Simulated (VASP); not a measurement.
Al3B2N:

```
CELL_PARAMETERS angstrom
3.83886 0.00000 0.00000
-1.91943 3.32455 0.00000
0.00000 0.00000 6.31037
ATOMIC_POSITIONS crystal
Al 0.33333 0.66667 0.00000
Al 0.66667 0.33333 0.00000
Al 0.00000 0.00000 0.00000
B 0.00000 0.00000 0.29663
B 0.00000 0.00000 0.70337
N 0.00000 0.00000 0.50000
```

The cell was generated, and may not be a known phase.

| Quantity | Value |
| --- | --- |
| Program | VASP 6.6.1 |
| Task | relaxation of cell and atoms |
| Functional | PBE |
| Potentials or basis | VASP PAW PBE potentials, release 64 (Al, B_h, N_h) |
| Cutoff | 1330 eV |
| k mesh | 6 × 6 × 4 |
| Occupations | gaussian, width 0.1 eV |
| Spin | no spin polarisation |

At the start: pressure 55.8 GPa; volume 13.42 Å³/atom.

Question: How do energy, volume and symmetry change on relaxing?

Answer: Over 14 steps the energy falls by 1035.0 meV/atom and the volume is 21.88 Å³/atom (+63.0 %); space group P6/mmm (No. 191, to 0.1 Å) before and after.

Step by step:
| step | energy change (eV) | largest force (eV/Å) | pressure (GPa) | volume (Å³) |
| --- | --- | --- | --- | --- |
| 1 | 0.0000 | 0.6497 | 55.81 | 80.54 |
| 2 | -5.3040 | 3.8154 | -8.67 | 147.79 |
| 3 | -5.7937 | 3.1201 | -1.41 | 123.78 |
| 4 | -5.7979 | 3.2161 | -2.65 | 126.59 |
| 5 | -4.0357 | 15.8471 | 13.58 | 129.04 |
| 6 | -6.1615 | 0.3757 | 0.59 | 127.57 |
| 7 | -6.1623 | 0.5242 | 0.73 | 127.59 |
| 8 | -6.1623 | 0.6288 | 0.82 | 127.61 |
| 9 | -6.2022 | 0.1485 | 0.34 | 129.44 |
| 10 | -6.2088 | 0.1818 | 0.11 | 130.56 |
| 11 | -6.2088 | 0.1636 | 0.12 | 130.50 |
| 12 | -6.2078 | 0.2992 | 0.39 | 131.04 |
| 13 | -6.2094 | 0.0072 | 0.22 | 130.71 |
| 14 | -6.2097 | 0.0032 | -0.03 | 131.30 |

Final structure:
```
Al B N
1.0
     4.75271    0.00000    0.00000
    -2.37636    4.11597    0.00000
     0.00000    0.00000    6.71183
Al B N
3 2 1
Cartesian
  0.0000 2.7440 0.0000
  2.3764 1.3720 0.0000
  -2.3764 4.1160 6.7118
  0.0000 0.0000 2.0387
  0.0000 0.0000 4.6732
  -2.3764 4.1160 3.3559
```

Caveat: the volume moved by over 15 % at a fixed basis, so the end points are rough.

Time and hardware: the PBE cell relaxation behind this (6 atoms in its input) took 11 min (wall time) on one MPI rank of Intel Xeon 6975P-C (Granite Rapids). Command: `mpirun -np 1 vasp_std > vasp.out`. The host was shared with other jobs, which can slow a run.
